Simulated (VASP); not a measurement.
# MoWSe2S2 (an interface model) in VASP: single point with PBEsol+D4

Aim: the single point of MoWSe2S2 (an interface model) with PBEsol+D4.

Everything below comes from runs of VASP 6.6.1. Logs are shortened: lines on timing, memory, paths and dates and some standing lists are left out, and cuts for length are marked.

## 1. The cell of the first run

The cell holds layers of an interface, 6 atoms: a = 3.187 Å, b = 3.187 Å, c = 24.600 Å, α = 90.00°, β = 90.00°, γ = 120.00°.

## 2. Single point, PBEsol+D4

INCAR reads:

```
SYSTEM = MoWSe2S2
  PREC = Accurate
  ENCUT = 400
  EDIFF = 1E-6
  ISMEAR = 0
  SIGMA = 0.04
  LREAL = .FALSE.
  LASPH = .TRUE.
  NELM = 120
  ALGO = Normal
  ISIF = 2
  LWAVE = .FALSE.
  LCHARG = .FALSE.
  LDIPOL = .TRUE.
  IDIPOL = 3
  DIPOL = 0.5 0.5 0.499
  GGA = PS
  IVDW = 13
  NBANDS = 35
  GGA_COMPAT = .FALSE.
  NELMDL = -8
```

KPOINTS reads:

```
regular mesh
0
G
  12 12 1
  0 0 0
```

POSCAR reads:

```
MoWSe2S2
1.0
    3.1874516748      0.0000000000      0.0000000000
   -1.5937258374      2.7604141237      0.0000000000
    0.0000000000      0.0000000000     24.6000000000
S Mo Se W
2 1 2 1
Direct
    0.6666666667      0.3333333333      0.3106291031
    0.3333333333      0.6666666667      0.5582261857
    0.3333333333      0.6666666667      0.3726678685
    0.6666666667      0.3333333333      0.4417825577
    0.3333333333      0.6666666667      0.6902866344
    0.0000000000      0.0000000000      0.6207165937
```

Potentials or basis: VASP PAW PBE potentials, release 64 (S, Mo_sv, Se, W_sv).

Run with:

```
$ cat potpaw_PBE.64/S/POTCAR potpaw_PBE.64/Mo_sv/POTCAR potpaw_PBE.64/Se/POTCAR potpaw_PBE.64/W_sv/POTCAR > POTCAR
$ mpirun -np 1 vasp_std > vasp.out
```

OUTCAR:

```text
SYSTEM = MoWSe2S2
   PREC = Accurate
   ENCUT = 400
   EDIFF = 1E-6
   ISMEAR = 0
   LREAL = .FALSE.
   LASPH = .TRUE.
   NELM = 120
   ISIF = 2
   GGA = PS
   IVDW = 13
   NELMDL = -8

 ion  position               nearest neighbor table
   1  0.667  0.333  0.311-   3 2.39   3 2.39   3 2.39
   2  0.333  0.667  0.558-   6 2.40   6 2.40   6 2.40
   3  0.333  0.667  0.373-   1 2.39   1 2.39   1 2.39   4 2.51   4 2.51   4 2.51
   4  0.667  0.333  0.442-   3 2.51   3 2.51   3 2.51
   5  0.333  0.667  0.690-   6 2.51   6 2.51   6 2.51
   6  0.000  0.000  0.621-   2 2.40   2 2.40   2 2.40   5 2.51   5 2.51   5 2.51

  LATTYP: Found a hexagonal cell.
 ALAT       =     3.1874516748
 C/A-ratio  =     7.7177640667

  Lattice vectors:

 A1 = (   3.1874516748,   0.0000000000,   0.0000000000)
 A2 = (  -1.5937258374,   2.7604141237,   0.0000000000)
 A3 = (   0.0000000000,   0.0000000000,  24.6000000000)

Analysis of symmetry for initial positions (statically):
=====================================================================
 Subroutine PRICEL returns:
 Original cell was already a primitive cell.

 Routine SETGRP: Setting up the symmetry group for a
 hexagonal supercell.

 Subroutine GETGRP returns: Found  6 space group operations
 (whereof  6 operations were pure point group operations)
 out of a pool of 24 trial point group operations.

The static configuration has the point symmetry C_3v.

Analysis of symmetry for dynamics (positions and initial velocities):
=====================================================================
 Subroutine PRICEL returns:
 Original cell was already a primitive cell.

 Routine SETGRP: Setting up the symmetry group for a
 hexagonal supercell.

 Subroutine GETGRP returns: Found  6 space group operations
 (whereof  6 operations were pure point group operations)
 out of a pool of 24 trial point group operations.

The dynamic configuration has the point symmetry C_3v.

 Subroutine INISYM returns: Found  6 space group operations
 (whereof  6 operations are pure point group operations),
 and found     1 'primitive' translations

----------------------------------------------------------------------------------------

                                     Primitive cell

  volume of cell :     216.4477

  direct lattice vectors                    reciprocal lattice vectors
     3.187451675  0.000000000  0.000000000     0.313730247  0.181132242  0.000000000
    -1.593725837  2.760414124  0.000000000     0.000000000  0.362264485  0.000000000
     0.000000000  0.000000000 24.600000000     0.000000000  0.000000000  0.040650407

  length of vectors
     3.187451675  3.187451675 24.600000000     0.362264485  0.362264485  0.040650407

  position of ions in fractional coordinates (direct lattice)
     0.666666667  0.333333333  0.310629103
     0.333333333  0.666666667  0.558226186
     0.333333333  0.666666667  0.372667869
     0.666666667  0.333333333  0.441782558
     0.333333333  0.666666667  0.690286634
     0.000000000  0.000000000  0.620716594

  ion indices of the primitive-cell ions
   primitive index   ion index
                 1           1
                 2           2
                 3           3
                 4           4
                 5           5
                 6           6

----------------------------------------------------------------------------------------

 KPOINTS: regular mesh

Automatic generation of k-mesh.
 Grid dimensions read from file:
 generate k-points for:   12   12    1

 Generating k-lattice:

  Cartesian coordinates                     Fractional coordinates (reciprocal lattice)
     0.026144187  0.015094354  0.000000000     0.083333333  0.000000000  0.000000000
     0.000000000  0.030188707  0.000000000     0.000000000  0.083333333  0.000000000
     0.000000000  0.000000000  0.040650407     0.000000000  0.000000000  1.000000000

  Length of vectors
     0.030188707  0.030188707  0.040650407

  Shift w.r.t. Gamma in fractional coordinates (k-lattice)
     0.000000000  0.000000000  0.000000000

 Subroutine IBZKPT returns following result:
 ===========================================

 Found     19 irreducible k-points:

 Following reciprocal coordinates:
            Coordinates               Weight
  0.000000  0.000000  0.000000      1.000000
  0.083333 -0.000000  0.000000      6.000000
  0.166667 -0.000000  0.000000      6.000000
  0.250000  0.000000  0.000000      6.000000
  0.333333  0.000000  0.000000      6.000000
  0.416667  0.000000  0.000000      6.000000
[... 11 lines left out ...]
  0.333333  0.250000  0.000000     12.000000
  0.333333  0.333333  0.000000      2.000000
   k-points           NKPTS =     19   k-points in BZ     NKDIM =     19   number of bands    NBANDS=     35
   number of dos      NEDOS =    301   number of ions     NIONS =      6
   total plane-waves  NPLWV =  92160
   dimension x,y,z NGX =    24 NGY =   24 NGZ =  160
   dimension x,y,z NGXF=    48 NGYF=   48 NGZF=  320
   ions per type =               2   1   2   1
   NGX,Y,Z   is equivalent  to a cutoff of  12.52, 12.52, 10.81 a.u.
   NGXF,Y,Z  is equivalent  to a cutoff of  25.04, 25.04, 21.63 a.u.
 SYSTEM =  MoWSe2S2
   PREC   = accura    normal or accurate (medium, high low for compatibility)
   ISTART =      0    job   : 0-new  1-cont  2-samecut
   ICHARG =      2    charge: 1-file 2-atom 10-const
   ISPIN  =      1    spin polarized calculation?
   LNONCOLLINEAR =      F non collinear calculations
   LSORBIT =      F    spin-orbit coupling
   LASPH  =      T    aspherical Exc in radial PAW
   ENCUT  =  400.0 eV  29.40 Ry    5.42 a.u.   5.20  5.20 40.12*2*pi/ulx,y,z
   NELM   =    120;   NELMIN=  2; NELMDL= -8     # of ELM steps
   EDIFF  = 0.1E-05   stopping-criterion for ELM
   LREAL  =      F    real-space projection
   EDIFFG = 0.1E-04   stopping-criterion for IOM
   NSW    =      0    number of steps for IOM
   IBRION =     -1    ionic relax: 0-MD 1-quasi-New 2-CG
   NFREE  =      0    steps in history (QN), initial steepest desc. (CG)
   ISIF   =      2    stress and relaxation
   ISYM   =      2    0-nonsym 1-usesym 2-fastsym
   POTIM  = 0.5000    time-step for ionic-motion
   TEBEG  =    0.0;   TEEND  =   0.0 temperature during run
   PSTRESS=    0.0 pullay stress
   NELECT =      52.0000    total number of electrons
   NUPDOWN=      -1.0000    fix difference up-down
   EMIN   =  10.00;   EMAX   =-10.00  energy-range for DOS
   EFERMI =   0.00;   METHOD = LEGACY
   ISMEAR =     0;   SIGMA  =   0.04  broadening in eV -4-tet -1-fermi 0-gaus
   EFERMI_NEDOS =   21; number of points for ismear=-14 and -15
   IALGO  =     38    algorithm
   IMIX   =      4    mixing-type and parameters
     AMIX     =   0.40;   BMIX     =  1.00
     AMIX_MAG =   1.60;   BMIX_MAG =  1.00
  volume/ion in A,a.u.               =      36.07       243.44
  Fermi-wavevector in a.u.,A,eV,Ry     =   1.017712  1.923197 14.092071  1.035738
  Thomas-Fermi vector in A             =   2.151129
   LORBIT       =      0    0 simple, 1 ext, 2 COOP (PROOUT), +10 PAW based schemes
   GGA     = PS    functional components
   LHFCALC =     F    Hartree Fock is set to
   AEXX    =    0.0000 exact exchange contribution
   IVDW    =    13    specifies the selected vdW correction
   LEPSILON=     F    determine dielectric tensor
   LRPA    =     F    only Hartree local field effects (RPA)
 non-spin polarized calculation
 Gauss-broadening in eV      SIGMA  =   0.04
  energy-cutoff  :      400.00
  volume of cell :      216.45
 maximum number of plane-waves:      3961
 NGX is ok and might be reduce to    24
   NGX = 11   NGY = 11   NGZ = 81

 dipolmoment           0.000000      0.000000      0.000013 electrons x Angstroem

 number of electron      51.9999999 magnetization

 dipolmoment           0.000000      0.000000     -0.060026 electrons x Angstroem

 Free energy of the ion-electron system (eV)
  ---------------------------------------------------
  ext. energy  EPLUGINS =         0.00000000
  ---------------------------------------------------
  free energy    TOTEN  =       -46.69587268 eV

  energy without entropy =      -46.69587268  energy(sigma->0) =      -46.69587268

 E-fermi :   1.5041     XC(G=0):  -6.0476

 val. band max:        1.1424571010   @ k =   0.0000   0.0000   0.0000
 cond. band min:       2.2213988926   @ k =   0.1667   0.1667   0.0000
 fundamental gap:      1.0789417916
 Fermi energy:         1.5040817870

 k-point     1 :       0.0000    0.0000    0.0000
  band No.  band energies     occupation
      1     -73.3597      2.00000
      2     -59.8157      2.00000
      3     -37.6527      2.00000
      4     -37.4541      2.00000
      5     -37.4541      2.00000
      6     -34.0474      2.00000
[... 27 lines left out ...]
     34       4.1875      0.00000
     35       5.1006      0.00000

 k-point     2 :       0.0833   -0.0000    0.0000
  band No.  band energies     occupation
      1     -73.3586      2.00000
      2     -59.8131      2.00000
      3     -37.6485      2.00000
      4     -37.4767      2.00000
      5     -37.4593      2.00000
      6     -34.0422      2.00000
[... 27 lines left out ...]
     34       4.1340      0.00000
     35       5.3284      0.00000

 k-point     3 :       0.1667   -0.0000    0.0000
  band No.  band energies     occupation
      1     -73.3555      2.00000
      2     -59.8063      2.00000
      3     -37.6370      2.00000
      4     -37.5383      2.00000
      5     -37.4737      2.00000
      6     -34.0279      2.00000
[... 27 lines left out ...]
     34       4.4509      0.00000
     35       5.7721      0.00000
[... 533 lines left out ...]
 k-point    18 :       0.3333    0.2500    0.0000
  band No.  band energies     occupation
      1     -73.3416      2.00000
      2     -59.7745      2.00000
      3     -37.7269      2.00000
      4     -37.6279      2.00000
      5     -37.5838      2.00000
      6     -34.0957      2.00000
[... 27 lines left out ...]
     34       5.7817      0.00000
     35       6.5517      0.00000

 k-point    19 :       0.3333    0.3333    0.0000
  band No.  band energies     occupation
      1     -73.3410      2.00000
      2     -59.7733      2.00000
      3     -37.7007      2.00000
      4     -37.6679      2.00000
      5     -37.5817      2.00000
      6     -34.0677      2.00000
[... 27 lines left out ...]
     34       5.9958      0.00000
     35       6.5460      0.00000

------------------------ aborting loop because EDIFF is reached ----------------------------------------

 vacuum level on the upper side and lower side of the slab       (xc-potential included)        -0.724         0.466

  DFT-D4 for vdW energy calculation

  Edisp (eV):   -1.37945

  FORCE on cell =-STRESS in cart. coord.  units (eV):
  Direction    XX          YY          ZZ          XY          YZ          ZX
  --------------------------------------------------------------------------------------
  -------------------------------------------------------------------------------------
  Total       0.09588     0.09588     0.09434     0.00000     0.00000     0.00000
  in kB       0.70971     0.70971     0.69831     0.00000     0.00000     0.00000
  external pressure =        0.71 kB  Pullay stress =        0.00 kB

 VOLUME and BASIS-vectors are now :
 -----------------------------------------------------------------------------
  energy-cutoff  :      400.00
  volume of cell :      216.45
      direct lattice vectors                 reciprocal lattice vectors
     3.187451675  0.000000000  0.000000000     0.313730247  0.181132242  0.000000000
    -1.593725837  2.760414124  0.000000000     0.000000000  0.362264485  0.000000000
     0.000000000  0.000000000 24.600000000     0.000000000  0.000000000  0.040650407

 POSITION                                       TOTAL-FORCE (eV/Angst)
 -----------------------------------------------------------------------------------
      1.59373      0.92014      7.64148         0.000000     -0.000000     -0.005590
     -0.00000      1.84028     13.73236        -0.000000      0.000000     -0.015043
     -0.00000      1.84028      9.16763         0.000000     -0.000000     -0.045470
      1.59373      0.92014     10.86785         0.000000     -0.000000      0.046514
     -0.00000      1.84028     16.98105         0.000000     -0.000000      0.062532
      0.00000      0.00000     15.26963        -0.000000      0.000000     -0.042943
 -----------------------------------------------------------------------------------
    total drift:                                0.000000     -0.000000      0.000148

  FREE ENERGIE OF THE ION-ELECTRON SYSTEM (eV)
  ---------------------------------------------------
  free  energy   TOTEN  =       -48.0753258651 eV

  energy  without entropy=      -48.0753258651  energy(sigma->0) =      -48.07532587

 vacuum level on the upper side and lower side of the slab         5.504         6.723
```

Wall time 2.6 min (1 thread of Intel Xeon 8481C, shared host); peak memory 0.36 GiB.

What came out:

- Free energy: -48.0753 eV
- Largest force: 0.063 eV/Å
- Band gap on the k mesh: 1.08 eV (least direct gap 1.60 eV)
- Dispersion energy per atom: -0.230 eV

Forces in eV/Å, atoms in the order of the input:
```
S    0.000  0.000 -0.006
S    0.000  0.000 -0.015
Mo   0.000  0.000 -0.045
Se   0.000  0.000  0.047
Se   0.000  0.000  0.063
W    0.000  0.000 -0.043
```

Levels at points of the mesh, in eV from the valence-band top:
```tsv
k point	band 24	band 25	band 26	band 27	band 28	band 29
(0.00, 0.00, 0.00)	-1.46	-0.69	0.00	2.38	2.38	2.67
(0.50, 0.00, 0.00)	-1.56	-0.99	-0.96	1.97	2.24	2.33
```

Caveat: the PAW data sets were made with another functional, which shifts forces and pressure a little; spin-orbit coupling is left out, which moves the levels of the heavy elements.
